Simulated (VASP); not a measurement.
# ZrAl5N6 (P-6m2) in VASP: a series of runs, part 2 of 2

VASP 6.6.1.

## (3) Relaxation of cell and atoms, PBE

This run uses another cell than the first one, of 13.06 Å³/atom.

The input, INCAR:

```
PREC = Accurate
ENCUT = 600
EDIFF = 1E-6
ISMEAR = 0
SIGMA = 0.1
LREAL = False
LASPH = True
NELM = 80
ALGO = Normal
ISIF = 3
LWAVE = False
LCHARG = False
GGA = PE
IBRION = 2
NSW = 90
EDIFFG = -0.04
```

The input, KPOINTS:

```
Automatic mesh
0
Gamma
  6 6 1
```

The input, POSCAR:

```
ZrAl5N6
1.0
    3.2716606100      0.0000000000      0.0000000000
   -1.6358303000      2.8333412000      0.0000000000
    0.0000000000      0.0000000000     16.9067375900
Zr Al N
1 5 6
Direct
    0.6666666700      0.3333333300      0.5000000000
    0.3333333300      0.6666666700      0.6666666700
    0.3333333300      0.6666666700      0.0000000000
    0.3333333300      0.6666666700      0.3333333300
    0.6666666700      0.3333333300      0.8333333300
    0.6666666700      0.3333333300      0.1666666700
    0.0000000000      0.0000000000      0.5833333300
    0.0000000000      0.0000000000      0.9166666700
    0.0000000000      0.0000000000      0.2500000000
    0.0000000000      0.0000000000      0.7500000000
    0.0000000000      0.0000000000      0.0833333300
    0.0000000000      0.0000000000      0.4166666700
```

Potentials or basis: VASP PAW PBE potentials, release 64 (Zr_sv, Al, N).

On the command line:

```
$ cat potpaw_PBE.64/Zr_sv/POTCAR potpaw_PBE.64/Al/POTCAR potpaw_PBE.64/N/POTCAR > POTCAR
$ mpirun -np 1 vasp_std > vasp.out
```

OUTCAR:

```text
PREC = Accurate
   ENCUT = 600
   EDIFF = 1E-6
   ISMEAR = 0
   LREAL = False
   LASPH = True
   NELM = 80
   ISIF = 3
   GGA = PE
   IBRION = 2
   NSW = 90
   EDIFFG = -0.04

 ion  position               nearest neighbor table
   1  0.667  0.333  0.500-   7 2.36  12 2.36   7 2.36  12 2.36   7 2.36  12 2.36   2 3.39   4 3.39
                             2 3.39   4 3.39   2 3.39   4 3.39
   2  0.333  0.667  0.667-  10 2.36  10 2.36  10 2.36   7 2.36   7 2.36   7 2.36   1 3.39   1 3.39
                             1 3.39
   3  0.333  0.667  0.000-   8 2.36  11 2.36   8 2.36  11 2.36   8 2.36  11 2.36
   4  0.333  0.667  0.333-   9 2.36   9 2.36   9 2.36  12 2.36  12 2.36  12 2.36   1 3.39   1 3.39
                             1 3.39
   5  0.667  0.333  0.833-  10 2.36  10 2.36  10 2.36   8 2.36   8 2.36   8 2.36
   6  0.667  0.333  0.167-   9 2.36   9 2.36   9 2.36  11 2.36  11 2.36  11 2.36
   7  0.000  0.000  0.583-   1 2.36   1 2.36   1 2.36   2 2.36   2 2.36   2 2.36
   8  0.000  0.000  0.917-   3 2.36   3 2.36   3 2.36   5 2.36   5 2.36   5 2.36
   9  0.000  0.000  0.250-   4 2.36   6 2.36   4 2.36   6 2.36   6 2.36   4 2.36
  10  0.000  0.000  0.750-   2 2.36   5 2.36   2 2.36   5 2.36   5 2.36   2 2.36
  11  0.000  0.000  0.083-   3 2.36   3 2.36   3 2.36   6 2.36   6 2.36   6 2.36
  12  0.000  0.000  0.417-   1 2.36   1 2.36   1 2.36   4 2.36   4 2.36   4 2.36

  LATTYP: Found a hexagonal cell.
 ALAT       =     3.2716606100
 C/A-ratio  =     5.1676318559

  Lattice vectors:

 A1 = (   3.2716606100,   0.0000000000,   0.0000000000)
 A2 = (  -1.6358303000,   2.8333412000,   0.0000000000)
 A3 = (   0.0000000000,   0.0000000000,  16.9067375900)

Analysis of symmetry for initial positions (statically):
=====================================================================
 Subroutine PRICEL returns:
 Original cell was already a primitive cell.

 Routine SETGRP: Setting up the symmetry group for a
 hexagonal supercell.

 Subroutine GETGRP returns: Found 12 space group operations
 (whereof 12 operations were pure point group operations)
 out of a pool of 24 trial point group operations.

The static configuration has the point symmetry D_3h.

Analysis of symmetry for dynamics (positions and initial velocities):
=====================================================================
 Subroutine PRICEL returns:
[... 133 lines left out ...]
  Fermi-wavevector in a.u.,A,eV,Ry     =   1.168577  2.208291 18.579750  1.365573
  Thomas-Fermi vector in A             =   2.305062
   LORBIT       =      0    0 simple, 1 ext, 2 COOP (PROOUT), +10 PAW based schemes
   GGA     = PE    functional components
   LHFCALC =     F    Hartree Fock is set to
   AEXX    =    0.0000 exact exchange contribution
   IVDW    =     0    specifies the selected vdW correction
   LEPSILON=     F    determine dielectric tensor
   LRPA    =     F    only Hartree local field effects (RPA)
 conjugate gradient relaxation of ions
 non-spin polarized calculation
 Gauss-broadening in eV      SIGMA  =   0.10
  energy-cutoff  :      600.00
  volume of cell :      156.72
 maximum number of plane-waves:      5287
 NGX is ok and might be reduce to    28

--------------------------------------- Ionic step        1  -------------------------------------------

 number of electron      57.0000001 magnetization

 Free energy of the ion-electron system (eV)
  ---------------------------------------------------
  ext. energy  EPLUGINS =         0.00000000
  ---------------------------------------------------
  free energy    TOTEN  =       -80.17863253 eV

  energy without entropy =      -80.14641429  energy(sigma->0) =      -80.16252341

 E-fermi :   6.7594     XC(G=0): -10.6076

 val. band max:        6.6745669729   @ k =   0.3333   0.3333   0.0000
 cond. band min:       6.7639161332   @ k =   0.3333   0.1667   0.0000
 fundamental gap:      0.0893491603
 Fermi energy:         6.7593984647

 k-point     1 :       0.0000    0.0000    0.0000
  band No.  band energies     occupation
      1     -42.4706      2.00000
      2     -20.6485      2.00000
      3     -20.1648      2.00000
      4     -20.1648      2.00000
      5      -8.5110      2.00000
      6      -8.0668      2.00000
[... 386 lines left out ...]
  FREE ENERGIE OF THE ION-ELECTRON SYSTEM (eV)
  ---------------------------------------------------
  free  energy   TOTEN  =       -85.9450704967 eV

  energy  without entropy=      -85.9245453135  energy(sigma->0) =      -85.93480791

[... ionic steps 4 to 10 ...]

--------------------------------------- Ionic step       11  -------------------------------------------

 number of electron      56.9999997 magnetization

------------------------ aborting loop because EDIFF is reached ----------------------------------------
[... 87 lines left out ...]
--------------------------------------- Ionic step       13  -------------------------------------------

 number of electron      56.9999997 magnetization

 Free energy of the ion-electron system (eV)
  ---------------------------------------------------
  ext. energy  EPLUGINS =         0.00000000
  ---------------------------------------------------
  free energy    TOTEN  =       -86.42364756 eV

  energy without entropy =      -86.40242676  energy(sigma->0) =      -86.41303716

 E-fermi :  10.6522     XC(G=0): -12.0011

 val. band max:       10.5980978265   @ k =   0.5000   0.0000   0.0000
 cond. band min:      10.6910454252   @ k =   0.3333   0.1667   0.0000
 fundamental gap:      0.0929475987
 Fermi energy:        10.6521716176

 k-point     1 :       0.0000    0.0000    0.0000
  band No.  band energies     occupation
      1     -38.0843      2.00000
      2     -16.5789      2.00000
      3     -15.2979      2.00000
      4     -15.2979      2.00000
      5      -7.3335      2.00000
      6      -6.9042      2.00000
[... 294 lines left out ...]
  FREE ENERGIE OF THE ION-ELECTRON SYSTEM (eV)
  ---------------------------------------------------
  free  energy   TOTEN  =       -86.4236475552 eV

  energy  without entropy=      -86.4024267562  energy(sigma->0) =      -86.41303716

 reached required accuracy - stopping structural energy minimisation
```

OSZICAR:

```text
N       E                     dE             d eps       ncg     rms          rms(c)
DAV:   1     0.346983619306E+03    0.34698E+03   -0.29325E+04   490   0.165E+03
DAV:   2    -0.542266870949E+02   -0.40121E+03   -0.39136E+03   642   0.335E+02
DAV:   3    -0.917900909417E+02   -0.37563E+02   -0.37246E+02   716   0.102E+02
[... 141 lines left out ...]
DAV:   1    -0.864236657728E+02   -0.15486E-03   -0.17276E-02   499   0.748E-01    0.321E-02
DAV:   2    -0.864236596116E+02    0.61612E-05   -0.39481E-04   612   0.123E-01    0.221E-02
DAV:   3    -0.864236518996E+02    0.77120E-05   -0.63896E-05   649   0.465E-02    0.135E-02
DAV:   4    -0.864236483954E+02    0.35042E-05   -0.11331E-05   601   0.215E-02    0.572E-03
DAV:   5    -0.864236475552E+02    0.84022E-06   -0.30562E-06   470   0.120E-02
  13 F= -.86423648E+02 E0= -.86413037E+02  d E =-.261455E-03
```

Run time: 12 min. Hardware: 1 thread of Intel Xeon Platinum 8259CL at 2.50GHz (Skylake/Cascade Lake), shared host; peak memory 0.36 GiB.

What came out:

| Quantity | Value |
| --- | --- |
| Free energy | -86.4236 eV |
| Relaxed volume | 9.53 Å³/atom |
| Relaxed cell | a = 2.914 Å, b = 2.914 Å, c = 15.550 Å, α = 90.00°, β = 90.00°, γ = 120.00° |
| Space group after relaxing (to 0.1 Å) | P-6m2 (No. 187) |
| Energy gained by relaxing | 520.4 meV/atom |
| Ionic steps | 13 |
| Pressure after relaxing | 0.0 GPa |
| Largest force after relaxing | 0.007 eV/Å |
| Band gap on the k mesh | zero (an odd number of electrons rules out a gap without spin polarisation) |

Forces on the atoms (eV/Å):
```
Zr   0.000  0.000  0.000
Al   0.000  0.000  0.007
Al   0.000  0.000  0.000
Al   0.000  0.000 -0.007
Al   0.000  0.000  0.004
Al   0.000  0.000 -0.004
N    0.000  0.000 -0.007
N    0.000  0.000 -0.004
N    0.000  0.000 -0.007
N    0.000  0.000  0.007
N    0.000  0.000  0.004
N    0.000  0.000  0.007
```

Step by step:
```csv
step,energy change (eV),largest force (eV/Å),pressure (GPa),volume (Å³)
1,0.0000,0.8022,-33.79,156.72
2,-4.4449,4.1353,35.75,102.16
3,-5.7664,2.8330,0.41,115.87
4,-6.1276,0.9231,1.50,113.94
5,-6.1301,0.8343,1.33,114.08
6,-6.1984,0.3897,-0.95,115.08
7,-6.2036,0.5312,-1.71,115.45
8,-6.2363,0.2564,0.28,114.29
9,-6.2376,0.2417,0.79,114.01
10,-6.2443,0.0991,-0.21,114.45
11,-6.2448,0.0515,-0.03,114.36
12,-6.2449,0.0448,0.01,114.36
13,-6.2450,0.0074,0.00,114.36
```

Final structure:
```cif
data_structure
_symmetry_space_group_name_H-M 'P 1'
_symmetry_Int_Tables_number 1
_cell_length_a 2.9141
_cell_length_b 2.9141
_cell_length_c 15.5504
_cell_angle_alpha 90.000
_cell_angle_beta 90.000
_cell_angle_gamma 120.000
_cell_volume 114.36
loop_
_atom_site_label
_atom_site_type_symbol
_atom_site_fract_x
_atom_site_fract_y
_atom_site_fract_z
_atom_site_occupancy
Zr1 Zr 0.66667 0.33333 0.50000 1
Al1 Al 0.33333 0.66667 0.67389 1
Al2 Al 0.33333 0.66667 0.00000 1
Al3 Al 0.33333 0.66667 0.32611 1
Al4 Al 0.66667 0.33333 0.83691 1
Al5 Al 0.66667 0.33333 0.16309 1
N1 N 0.00000 0.00000 0.59460 1
N2 N 0.00000 0.00000 0.91815 1
N3 N 0.00000 0.00000 0.24530 1
N4 N 0.00000 0.00000 0.75470 1
N5 N 0.00000 0.00000 0.08185 1
N6 N 0.00000 0.00000 0.40540 1
```

Caveat: the k points lie up to 0.41 Å⁻¹ apart in the final cell, too coarse for converged energies and pressures of a metal; the volume moved by over 15 % at a fixed basis, so the end points are rough; an odd number of electrons without spin polarisation forces a metal; a magnetic or distorted state may lie lower.

## (4) Single point, PBE

The input, INCAR:

```
PREC = Accurate ; ENCUT = 520
EDIFF = 1E-7 ; ISMEAR = 0
SIGMA = 0.1 ; LREAL = False
LASPH = True ; NELM = 100
ALGO = Normal ; ISIF = 2
LWAVE = False ; LCHARG = False
GGA = PE ; NBANDS = 40
```

The input, KPOINTS:

```
Automatic mesh
0
Gamma
  12 12 4
```

The input, POSCAR:

```
ZrAl5N6
1.0
    2.9125729779      0.0000000000      0.0000000000
   -1.4562864890      2.5223621893      0.0000000000
    0.0000000000      0.0000000000     15.5496344717
Zr Al N
1 5 6
Direct
    0.6666666667      0.3333333333      0.5000000000
    0.3333333333      0.6666666667      0.6732694690
    0.3333333333      0.6666666667      0.0000000000
    0.3333333333      0.6666666667      0.3267305310
    0.6666666667      0.3333333333      0.8365928110
    0.6666666667      0.3333333333      0.1634071890
    0.0000000000      0.0000000000      0.5956197303
    0.0000000000      0.0000000000      0.9184272716
    0.0000000000      0.0000000000      0.2444883553
    0.0000000000      0.0000000000      0.7555116447
    0.0000000000      0.0000000000      0.0815727284
    0.0000000000      0.0000000000      0.4043802697
```

On the command line:

```
$ cat potpaw_PBE.64/Zr_sv/POTCAR potpaw_PBE.64/Al/POTCAR potpaw_PBE.64/N/POTCAR > POTCAR
$ mpirun -np 1 vasp_std > vasp.out
```

Wall time 6.2 min (1 thread of Intel Xeon Platinum 8259CL at 2.50GHz (Skylake/Cascade Lake), shared host); peak memory 0.39 GiB.

The run converged. Its results:

```yaml
Free_energy: -86.4443 eV
Pressure: -0.1 GPa
Largest_force: 0.026 eV/Å
Band_gap_on_the_k_mesh: zero (an odd number of electrons rules out a gap without spin polarisation)
```

Forces on the atoms (eV/Å):
```
Zr   0.000  0.000  0.000
Al   0.000  0.000  0.002
Al   0.000  0.000  0.000
Al   0.000  0.000 -0.002
Al   0.000  0.000 -0.002
Al   0.000  0.000  0.002
N    0.000  0.000  0.026
N    0.000  0.000  0.002
N    0.000  0.000  0.001
N    0.000  0.000 -0.001
N    0.000  0.000 -0.002
N    0.000  0.000 -0.026
```

Levels at points of the mesh, in eV from the Fermi level:
| k point | band 24 | band 25 | band 26 | band 27 | band 28 | band 29 | band 30 | band 31 | band 32 | band 33 |
| --- | --- | --- | --- | --- | --- | --- | --- | --- | --- | --- |
| (0.00, 0.00, 0.00) | -1.37 | -1.37 | -1.24 | -1.01 | -1.01 | 0.32 | 1.97 | 2.75 | 2.87 | 2.87 |
| (0.50, 0.00, 0.00) | -3.04 | -2.67 | -2.32 | -2.29 | -0.76 | -0.06 | 0.31 | 1.28 | 2.86 | 3.40 |
| (0.00, 0.00, 0.50) | -1.77 | -1.30 | -1.30 | -1.04 | -1.04 | 0.63 | 1.89 | 2.63 | 2.87 | 2.87 |
| (0.50, 0.00, 0.50) | -2.68 | -2.64 | -2.16 | -1.85 | -1.27 | 0.09 | 0.17 | 1.73 | 2.48 | 2.93 |

Caveat: an odd number of electrons without spin polarisation forces a metal; a magnetic or distorted state may lie lower.

## (5) Relaxation of cell and atoms, PBE

The input, INCAR:

```
PREC = Accurate
ENCUT = 600
EDIFF = 1E-7
ISMEAR = 0
SIGMA = 0.1
LREAL = F
LASPH = T
NELM = 60
ALGO = Normal
ISIF = 3
LWAVE = F
LCHARG = F
GGA = PE
IBRION = 2
NSW = 100
EDIFFG = -0.01
```

KPOINTS is that of step 4.

The input, POSCAR:

```
ZrAl5N6
1.0
    2.9146840760      0.0000000000      0.0000000000
   -1.4573420380      2.5241904538      0.0000000000
    0.0000000000      0.0000000000     15.5529301124
Zr Al N
1 5 6
Direct
    0.6666666667      0.3333333333      0.5000000000
    0.3333333333      0.6666666667      0.6738956705
    0.3333333333      0.6666666667      0.0000000000
    0.3333333333      0.6666666667      0.3261043295
    0.6666666667      0.3333333333      0.8369103078
    0.6666666667      0.3333333333      0.1630896922
    0.0000000000      0.0000000000      0.5944744042
    0.0000000000      0.0000000000      0.9181332359
    0.0000000000      0.0000000000      0.2452859475
    0.0000000000      0.0000000000      0.7547140525
    0.0000000000      0.0000000000      0.0818667641
    0.0000000000      0.0000000000      0.4055255958
```

On the command line:

```
$ cat potpaw_PBE.64/Zr_sv/POTCAR potpaw_PBE.64/Al/POTCAR potpaw_PBE.64/N/POTCAR > POTCAR
$ mpirun -np 1 vasp_std > vasp.out
```

Run time: 25 min. Hardware: 1 thread of Intel Xeon Platinum 8259CL at 2.50GHz (Skylake/Cascade Lake), shared host; peak memory 0.44 GiB.

It converged, with:

```yaml
Free_energy: -86.4551 eV
Relaxed_volume: 9.51 Å³/atom
Relaxed_cell: a = 2.911 Å, b = 2.911 Å, c = 15.546 Å, α = 90.00°, β = 90.00°, γ = 120.00°
Space_group_after_relaxing_to_0.1_Å: P-6m2 (No. 187)
Energy_gained_by_relaxing: 1.0 meV/atom
Ionic_steps: 10
Pressure_after_relaxing: 0.0 GPa
Largest_force_after_relaxing: 0.004 eV/Å
Band_gap_on_the_k_mesh: zero (an odd number of electrons rules out a gap without spin polarisation)
```

Forces in eV/Å, atoms in the order of the input:
```
Zr   0.000  0.000  0.000
Al   0.000  0.000 -0.001
Al   0.000  0.000  0.000
Al   0.000  0.000  0.001
Al   0.000  0.000 -0.001
Al   0.000  0.000  0.001
N    0.000  0.000 -0.002
N    0.000  0.000 -0.001
N    0.000  0.000 -0.004
N    0.000  0.000  0.004
N    0.000  0.000  0.001
N    0.000  0.000  0.002
```

The path:
| step | energy change (eV) | largest force (eV/Å) | pressure (GPa) | volume (Å³) |
| --- | --- | --- | --- | --- |
| 1 | 0.0000 | 0.3021 | -0.43 | 114.43 |
| 2 | -0.0106 | 0.0695 | 0.28 | 114.00 |
| 3 | -0.0107 | 0.0612 | 0.36 | 113.96 |
| 4 | -0.0111 | 0.0586 | -0.29 | 114.28 |
| 5 | -0.0113 | 0.0297 | -0.05 | 114.16 |
| 6 | -0.0114 | 0.0220 | -0.02 | 114.14 |
| 7 | -0.0114 | 0.0241 | -0.01 | 114.13 |
| 8 | -0.0115 | 0.0132 | 0.01 | 114.11 |
| 9 | -0.0115 | 0.0133 | 0.01 | 114.11 |
| 10 | -0.0115 | 0.0037 | 0.00 | 114.12 |

Final structure:
```xyz
12
Lattice="2.9114 0.0000 0.0000 -1.4557 2.5214 0.0000 0.0000 0.0000 15.5458" Properties=species:S:1:pos:R:3 pbc="T T T"
Zr    1.4557    0.8405    7.7729
Al    0.0000    1.6809   10.4674
Al    0.0000    1.6809    0.0000
Al    0.0000    1.6809    5.0784
Al    1.4557    0.8405   13.0059
Al    1.4557    0.8405    2.5399
N     0.0000    0.0000    9.2614
N     1.4557    2.5214   14.2781
N     0.0000    0.0000    3.8000
N     0.0000    0.0000   11.7459
N     0.0000    0.0000    1.2677
N     0.0000    0.0000    6.2844
```

Levels at points of the mesh, in eV from the Fermi level:
```csv
k point,band 25,band 26,band 27,band 28,band 29,band 30,band 31,band 32
"(0.00, 0.00, 0.00)",-1.37,-1.23,-1.01,-1.01,0.31,1.98,2.76,2.86
"(0.50, 0.00, 0.00)",-2.67,-2.32,-2.29,-0.76,-0.06,0.31,1.29,2.86
"(0.00, 0.00, 0.50)",-1.30,-1.30,-1.04,-1.04,0.62,1.90,2.64,2.86
"(0.50, 0.00, 0.50)",-2.64,-2.16,-1.85,-1.27,0.10,0.17,1.74,2.48
```

Caveat: an odd number of electrons without spin polarisation forces a metal; a magnetic or distorted state may lie lower.

## (6) Overview

| task | spin | cell | k mesh | cutoff (eV) | gap on the mesh (eV) | pressure (GPa) | relaxed volume (Å³/atom) | largest force (eV/Å) |
| --- | --- | --- | --- | --- | --- | --- | --- | --- |
| single point | collinear | a = 2.915, b = 2.915, c = 15.553 Å, angles 90.0, 90.0, 120.0°, 12 atoms, atomic positions A | 6 × 6 × 1 | 520 | none | 0.2 | - | 0.21 |
| relaxation of cell and atoms | off | relaxed from a = 3.272, b = 3.272, c = 16.907 Å, angles 90.0, 90.0, 120.0°, 12 atoms, atomic positions B | 6 × 6 × 1 | 600 | none | 0.0 | 9.53 | 0.01 |
| single point | off | a = 2.913, b = 2.913, c = 15.550 Å, angles 90.0, 90.0, 120.0°, 12 atoms, atomic positions C | 12 × 12 × 4 | 520 | none | -0.1 | - | 0.03 |
| relaxation of cell and atoms | off | relaxed from a = 2.915, b = 2.915, c = 15.553 Å, angles 90.0, 90.0, 120.0°, 12 atoms, atomic positions A | 12 × 12 × 4 | 600 | none | 0.0 | 9.51 | - |

Alike in all rows: level PBE; potentials or basis VASP PAW PBE potentials, release 64 (Zr_sv, Al, N); smearing gaussian 0.1 eV.

Caveats: some runs use coarse meshes; an odd number of electrons without spin polarisation forces a metal (at least some runs); a magnetic or distorted state may lie lower (at least some runs); a moment this small can come from the mesh or the smearing (at least some runs); the volume moved by over 15 % at a fixed basis, so the end points are rough (at least some runs).

Absolute energies hang on the potentials; compare differences alone.

The gap in the log of VASP goes by the Fermi energy; the results here count the filled bands.